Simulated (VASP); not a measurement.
# BaZrO3 (Pm-3m) in VASP: further runs

BaZrO3 is run at these levels: PBE; tasks: single point, relaxation of cell and atoms.

All numbers are computed with VASP 6.6.1; they aren't measurements. Logs are shortened: lines on timing, memory, paths and dates and some standing lists are left out, and cuts for length are marked.

## (1) The cell of the first run

The structure is cubic, space group Pm-3m (No. 221). Conventional cell: a = 4.246 Å, b = 4.246 Å, c = 4.246 Å, α = 90.00°, β = 90.00°, γ = 90.00°. Ba (site symmetry m-3m) has 12 O at 3.00 Å and 8 Zr at 3.68 Å within 4.0 Å. Zr (site symmetry m-3m) has 6 O at 2.12 Å within 2.8 Å. O (site symmetry 4/mmm) has 2 Zr at 2.12 Å within 2.8 Å.

## (2) Single point, PBE

Input file INCAR:

```
PREC = Accurate
ENCUT = 520
EDIFF = 1E-7
ISMEAR = 0
SIGMA = 0.1
LREAL = F
LASPH = T
NELM = 60
ALGO = Normal
ISIF = 2
LWAVE = F
LCHARG = F
GGA = PE
NBANDS = 28
```

Input file KPOINTS:

```
regular mesh
0
Gamma
  4 4 4
```

Input file POSCAR:

```
BaZrO3
1.0
    4.2456252997      0.0000000000      0.0000000000
    0.0000000000      4.2456252997      0.0000000000
    0.0000000000      0.0000000000      4.2456252997
Ba Zr O
1 1 3
Direct
    0.5000000000      0.5000000000      0.5000000000
    0.0000000000      0.0000000000      0.0000000000
    0.0000000000      0.5000000000      0.0000000000
    0.0000000000      0.0000000000      0.5000000000
    0.5000000000      0.0000000000      0.0000000000
```

Potentials or basis: VASP PAW PBE potentials, release 64 (Ba_sv, Zr_sv, O).

On the command line:

```
cat potpaw_PBE.64/Ba_sv/POTCAR potpaw_PBE.64/Zr_sv/POTCAR potpaw_PBE.64/O/POTCAR > POTCAR
mpirun -np 1 vasp_std > vasp.out
```

OUTCAR:

```text
PREC = Accurate
   ENCUT = 520
   EDIFF = 1E-7
   ISMEAR = 0
   LREAL = F
   LASPH = T
   NELM = 60
   ISIF = 2
   GGA = PE

 ion  position               nearest neighbor table
   1  0.500  0.500  0.500-   3 3.00   4 3.00   5 3.00   3 3.00   5 3.00   4 3.00   5 3.00   5 3.00
                             3 3.00   4 3.00   3 3.00   4 3.00   2 3.68   2 3.68   2 3.68   2 3.68
   2  0.000  0.000  0.000-   3 2.12   4 2.12   5 2.12   4 2.12   3 2.12   5 2.12   1 3.68   1 3.68
                             1 3.68   1 3.68   1 3.68   1 3.68   1 3.68   1 3.68
   3  0.000  0.500  0.000-   2 2.12   2 2.12   1 3.00   1 3.00   1 3.00   1 3.00
   4  0.000  0.000  0.500-   2 2.12   2 2.12   1 3.00   1 3.00   1 3.00   1 3.00
   5  0.500  0.000  0.000-   2 2.12   2 2.12   1 3.00   1 3.00   1 3.00   1 3.00

  LATTYP: Found a simple cubic cell.
 ALAT       =     4.2456252997

  Lattice vectors:

 A1 = (   4.2456252997,   0.0000000000,   0.0000000000)
 A2 = (   0.0000000000,   4.2456252997,   0.0000000000)
 A3 = (   0.0000000000,   0.0000000000,   4.2456252997)

Analysis of symmetry for initial positions (statically):
=====================================================================
 Subroutine PRICEL returns:
 Original cell was already a primitive cell.

 Routine SETGRP: Setting up the symmetry group for a
 simple cubic supercell.

 Subroutine GETGRP returns: Found 48 space group operations
 (whereof 48 operations were pure point group operations)
 out of a pool of 48 trial point group operations.

The static configuration has the point symmetry O_h .

Analysis of symmetry for dynamics (positions and initial velocities):
=====================================================================
 Subroutine PRICEL returns:
 Original cell was already a primitive cell.

 Routine SETGRP: Setting up the symmetry group for a
 simple cubic supercell.

 Subroutine GETGRP returns: Found 48 space group operations
 (whereof 48 operations were pure point group operations)
 out of a pool of 48 trial point group operations.

The dynamic configuration has the point symmetry O_h .

 Subroutine INISYM returns: Found 48 space group operations
 (whereof 48 operations are pure point group operations),
 and found     1 'primitive' translations

----------------------------------------------------------------------------------------

                                     Primitive cell

  volume of cell :      76.5288

  direct lattice vectors                    reciprocal lattice vectors
     4.245625300  0.000000000  0.000000000     0.235536565  0.000000000  0.000000000
     0.000000000  4.245625300  0.000000000     0.000000000  0.235536565  0.000000000
     0.000000000  0.000000000  4.245625300     0.000000000  0.000000000  0.235536565

  length of vectors
     4.245625300  4.245625300  4.245625300     0.235536565  0.235536565  0.235536565

  position of ions in fractional coordinates (direct lattice)
     0.500000000  0.500000000  0.500000000
     0.000000000  0.000000000  0.000000000
     0.000000000  0.500000000  0.000000000
     0.000000000  0.000000000  0.500000000
     0.500000000  0.000000000  0.000000000

  ion indices of the primitive-cell ions
   primitive index   ion index
                 1           1
                 2           2
                 3           3
                 4           4
                 5           5

----------------------------------------------------------------------------------------

 KPOINTS: regular mesh

Automatic generation of k-mesh.
 Grid dimensions read from file:
 generate k-points for:    4    4    4

 Generating k-lattice:

  Cartesian coordinates                     Fractional coordinates (reciprocal lattice)
     0.058884141  0.000000000  0.000000000     0.250000000  0.000000000  0.000000000
     0.000000000  0.058884141  0.000000000     0.000000000  0.250000000  0.000000000
     0.000000000  0.000000000  0.058884141     0.000000000  0.000000000  0.250000000

  Length of vectors
     0.058884141  0.058884141  0.058884141

  Shift w.r.t. Gamma in fractional coordinates (k-lattice)
     0.000000000  0.000000000  0.000000000

 Subroutine IBZKPT returns following result:
 ===========================================

 Found     10 irreducible k-points:

 Following reciprocal coordinates:
            Coordinates               Weight
  0.000000  0.000000  0.000000      1.000000
  0.250000  0.000000  0.000000      6.000000
  0.500000  0.000000  0.000000      3.000000
  0.250000  0.250000  0.000000     12.000000
  0.500000  0.250000  0.000000     12.000000
  0.500000  0.500000  0.000000      3.000000
  0.250000  0.250000  0.250000      8.000000
  0.500000  0.250000  0.250000     12.000000
  0.500000  0.500000  0.250000      6.000000
  0.500000  0.500000  0.500000      1.000000
   k-points           NKPTS =     10   k-points in BZ     NKDIM =     10   number of bands    NBANDS=     28
   number of dos      NEDOS =    301   number of ions     NIONS =      5
   total plane-waves  NPLWV =  32768
   dimension x,y,z NGX =    32 NGY =   32 NGZ =   32
   dimension x,y,z NGXF=    64 NGYF=   64 NGZF=   64
   ions per type =               1   1   3
   NGX,Y,Z   is equivalent  to a cutoff of  12.53, 12.53, 12.53 a.u.
   NGXF,Y,Z  is equivalent  to a cutoff of  25.06, 25.06, 25.06 a.u.
 SYSTEM =  unknown system
   PREC   = accura    normal or accurate (medium, high low for compatibility)
   ISTART =      0    job   : 0-new  1-cont  2-samecut
   ICHARG =      2    charge: 1-file 2-atom 10-const
   ISPIN  =      1    spin polarized calculation?
   LNONCOLLINEAR =      F non collinear calculations
   LSORBIT =      F    spin-orbit coupling
   LASPH  =      T    aspherical Exc in radial PAW
   ENCUT  =  520.0 eV  38.22 Ry    6.18 a.u.   7.89  7.89  7.89*2*pi/ulx,y,z
   NELM   =     60;   NELMIN=  2; NELMDL= -5     # of ELM steps
   EDIFF  = 0.1E-06   stopping-criterion for ELM
   LREAL  =      F    real-space projection
   EDIFFG = 0.1E-05   stopping-criterion for IOM
   NSW    =      0    number of steps for IOM
   IBRION =     -1    ionic relax: 0-MD 1-quasi-New 2-CG
   NFREE  =      0    steps in history (QN), initial steepest desc. (CG)
   ISIF   =      2    stress and relaxation
   ISYM   =      2    0-nonsym 1-usesym 2-fastsym
   POTIM  = 0.5000    time-step for ionic-motion
   TEBEG  =    0.0;   TEEND  =   0.0 temperature during run
   PSTRESS=    0.0 pullay stress
   NELECT =      40.0000    total number of electrons
   NUPDOWN=      -1.0000    fix difference up-down
   EMIN   =  10.00;   EMAX   =-10.00  energy-range for DOS
   EFERMI =   0.00;   METHOD = LEGACY
   ISMEAR =     0;   SIGMA  =   0.10  broadening in eV -4-tet -1-fermi 0-gaus
   EFERMI_NEDOS =   21; number of points for ismear=-14 and -15
   IALGO  =     38    algorithm
   IMIX   =      4    mixing-type and parameters
     AMIX     =   0.40;   BMIX     =  1.00
     AMIX_MAG =   1.60;   BMIX_MAG =  1.00
  volume/ion in A,a.u.               =      15.31       103.29
  Fermi-wavevector in a.u.,A,eV,Ry     =   1.318722  2.492023 23.660899  1.739027
  Thomas-Fermi vector in A             =   2.448671
   LORBIT       =      0    0 simple, 1 ext, 2 COOP (PROOUT), +10 PAW based schemes
   GGA     = PE    functional components
   LHFCALC =     F    Hartree Fock is set to
   AEXX    =    0.0000 exact exchange contribution
   IVDW    =     0    specifies the selected vdW correction
   LEPSILON=     F    determine dielectric tensor
   LRPA    =     F    only Hartree local field effects (RPA)
 non-spin polarized calculation
 Gauss-broadening in eV      SIGMA  =   0.10
  energy-cutoff  :      520.00
  volume of cell :       76.53
 maximum number of plane-waves:      2103
 NGX is ok and might be reduce to    32
   NGX = 15   NGY = 15   NGZ = 15

 number of electron      39.9999982 magnetization

 Free energy of the ion-electron system (eV)
  ---------------------------------------------------
  ext. energy  EPLUGINS =         0.00000000
  ---------------------------------------------------
  free energy    TOTEN  =       -41.71463426 eV

  energy without entropy =      -41.71463426  energy(sigma->0) =      -41.71463426

 E-fermi :   4.1006     XC(G=0): -10.5774

 val. band max:        3.5207420574   @ k =   0.5000   0.5000   0.5000
 cond. band min:       6.6171811618   @ k =   0.0000   0.0000   0.0000
 fundamental gap:      3.0964391044
 Fermi energy:         4.1006418234

 k-point     1 :       0.0000    0.0000    0.0000
  band No.  band energies     occupation
      1     -43.7501      2.00000
      2     -21.9176      2.00000
      3     -21.8599      2.00000
      4     -21.8599      2.00000
      5     -21.8599      2.00000
      6     -12.7830      2.00000
[... 20 lines left out ...]
     27      10.5586      0.00000
     28      10.5586      0.00000

 k-point     2 :       0.2500    0.0000    0.0000
  band No.  band energies     occupation
      1     -43.7487      2.00000
      2     -22.0721      2.00000
      3     -21.8571      2.00000
      4     -21.8571      2.00000
      5     -21.7845      2.00000
      6     -12.8146      2.00000
[... 20 lines left out ...]
     27      10.5570      0.00000
     28      11.2139      0.00000

 k-point     3 :       0.5000    0.0000    0.0000
  band No.  band energies     occupation
      1     -43.7474      2.00000
      2     -22.1821      2.00000
      3     -21.8543      2.00000
      4     -21.8543      2.00000
      5     -21.7490      2.00000
      6     -12.9101      2.00000
[... 20 lines left out ...]
     27      10.6768      0.00000
     28      11.7888      0.00000

 k-point     4 :       0.2500    0.2500    0.0000
  band No.  band energies     occupation
      1     -43.7474      2.00000
      2     -22.0641      2.00000
      3     -21.9620      2.00000
      4     -21.8544      2.00000
      5     -21.7710      2.00000
      6     -12.7040      2.00000
[... 20 lines left out ...]
     27      11.3287      0.00000
     28      11.4432      0.00000

 k-point     5 :       0.5000    0.2500    0.0000
  band No.  band energies     occupation
      1     -43.7461      2.00000
      2     -22.1299      2.00000
      3     -21.9597      2.00000
      4     -21.8518      2.00000
      5     -21.7863      2.00000
      6     -12.7052      2.00000
[... 20 lines left out ...]
     27      11.5030      0.00000
     28      11.6241      0.00000

 k-point     6 :       0.5000    0.5000    0.0000
  band No.  band energies     occupation
      1     -43.7448      2.00000
      2     -22.0602      2.00000
      3     -22.0602      2.00000
      4     -21.8492      2.00000
      5     -21.8409      2.00000
      6     -12.6049      2.00000
[... 20 lines left out ...]
     27      12.4168      0.00000
     28      12.4170      0.00000

 k-point     7 :       0.2500    0.2500    0.2500
  band No.  band energies     occupation
      1     -43.7461      2.00000
      2     -22.0403      2.00000
      3     -21.9588      2.00000
      4     -21.9588      2.00000
      5     -21.7765      2.00000
      6     -12.3777      2.00000
[... 20 lines left out ...]
     27      11.6302      0.00000
     28      11.6302      0.00000

 k-point     8 :       0.5000    0.2500    0.2500
  band No.  band energies     occupation
      1     -43.7448      2.00000
      2     -22.0960      2.00000
      3     -21.9575      2.00000
      4     -21.9555      2.00000
      5     -21.8033      2.00000
      6     -12.3272      2.00000
[... 20 lines left out ...]
     27      10.9331      0.00000
     28      12.0417      0.00000

 k-point     9 :       0.5000    0.5000    0.2500
  band No.  band energies     occupation
      1     -43.7435      2.00000
      2     -22.0564      2.00000
      3     -22.0564      2.00000
      4     -21.9533      2.00000
      5     -21.8259      2.00000
      6     -12.1604      2.00000
[... 20 lines left out ...]
     27      11.4015      0.00000
     28      12.6403      0.00000

 k-point    10 :       0.5000    0.5000    0.5000
  band No.  band energies     occupation
      1     -43.7421      2.00000
      2     -22.0526      2.00000
      3     -22.0526      2.00000
      4     -22.0526      2.00000
      5     -21.8109      2.00000
      6     -11.6781      2.00000
[... 20 lines left out ...]
     27      12.4109      0.00000
     28      12.4109      0.00000

------------------------ aborting loop because EDIFF is reached ----------------------------------------

  FORCE on cell =-STRESS in cart. coord.  units (eV):
  Direction    XX          YY          ZZ          XY          YZ          ZX
  --------------------------------------------------------------------------------------
  -------------------------------------------------------------------------------------
  Total       -0.4699945     -0.4699945     -0.4699945      0.0000000     -0.0000000      0.0000000
  in kB       -9.8396201     -9.8396201     -9.8396201      0.0000000     -0.0000000      0.0000000
  external PRESSURE =      -9.8396201 kB  Pullay stress =       0.0000000 kB

 VOLUME and BASIS-vectors are now :
 -----------------------------------------------------------------------------
  energy-cutoff  :      520.00
  volume of cell :       76.53
      direct lattice vectors                 reciprocal lattice vectors
     4.245625300  0.000000000  0.000000000     0.235536565  0.000000000  0.000000000
     0.000000000  4.245625300  0.000000000     0.000000000  0.235536565  0.000000000
     0.000000000  0.000000000  4.245625300     0.000000000  0.000000000  0.235536565

 POSITION                                       TOTAL-FORCE (eV/Angst)
 -----------------------------------------------------------------------------------
      2.12281      2.12281      2.12281         0.000000      0.000000      0.000000
      0.00000      0.00000      0.00000         0.000000      0.000000      0.000000
      0.00000      2.12281      0.00000         0.000000      0.000000      0.000000
      0.00000      0.00000      2.12281         0.000000      0.000000      0.000000
      2.12281      0.00000      0.00000         0.000000      0.000000      0.000000
 -----------------------------------------------------------------------------------
    total drift:                                0.000000      0.000000     -0.000000

  FREE ENERGIE OF THE ION-ELECTRON SYSTEM (eV)
  ---------------------------------------------------
  free  energy   TOTEN  =       -41.7146342588 eV

  energy  without entropy=      -41.7146342588  energy(sigma->0) =      -41.71463426
```

Run time: 28 s. Hardware: 1 thread of Intel Xeon 8259CL, shared host; peak memory 0.18 GiB.

Results:

| Property | Result |
| --- | --- |
| Free energy | -41.7146 eV |
| Pressure | -1.0 GPa |
| Band gap on the k mesh | 3.10 eV, indirect (least direct gap 3.36 eV) |

Caveat: spin-orbit coupling is left out, which moves the levels of the heavy elements.

(Part 1 of 2 ends here.)
